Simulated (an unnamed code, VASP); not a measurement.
## Ni in VASP and in the unnamed code

```
Ni
1.0
     2.75366    0.00000    0.00000
     0.00000    2.75366    0.00000
     0.00000    0.00000    2.75366
Ni
2
Direct
  0.00000 0.00000 0.00000
  0.50000 0.50000 0.50000
```

Alike in both runs: functional r2SCAN; k mesh 11 × 11 × 11; occupations fermi-dirac, width 0.05 eV; collinear spin.

The unnamed code relaxed the structure, and its values are those at the end. VASP's run is a single point on that final structure, the one shown.

```csv
,VASP,unnamed code
version,VASP 6.6.1,unnamed code
potentials or method,"VASP PAW PBE potentials, release 64 (Ni)","plane waves (500 eV) with PAW, scalar-relativistic"
plane-wave cutoff (eV),520,500
valence electrons in the cell,20,36
```

```tsv
	VASP	unnamed code	unnamed code less VASP
pressure (GPa)	0.6	0.0	-0.60
net moment per atom (μB)	0.00	0.00	0.000
```

VASP's potentials were made for PBE, not for r2SCAN. VASP's potentials hold 20 valence electrons a cell and the unnamed code's 36, so a difference there can come from the potentials and not from the codes. The unnamed code's warnings: seeded moment not kept.

Run times:

|  | VASP | unnamed code |
| --- | --- | --- |
| wall time | not given | 76 s |
| run on | 1 core | 1 thread |
| processor | Intel Xeon 8259CL | Intel Xeon Platinum 8259CL (Skylake/Cascade Lake) |
| launch command | `mpirun -np 1 vasp_std > vasp.out` | `dft run input.yaml --threads 1 --pin off --max-ram 3584MiB --backend cpu --events-out ev --progress --plain --runs-dir out` |

Each run was timed once on a host shared with other jobs, which can slow it. The unnamed code's time covers its whole relaxation, of 7 steps. The unnamed code was a development build.
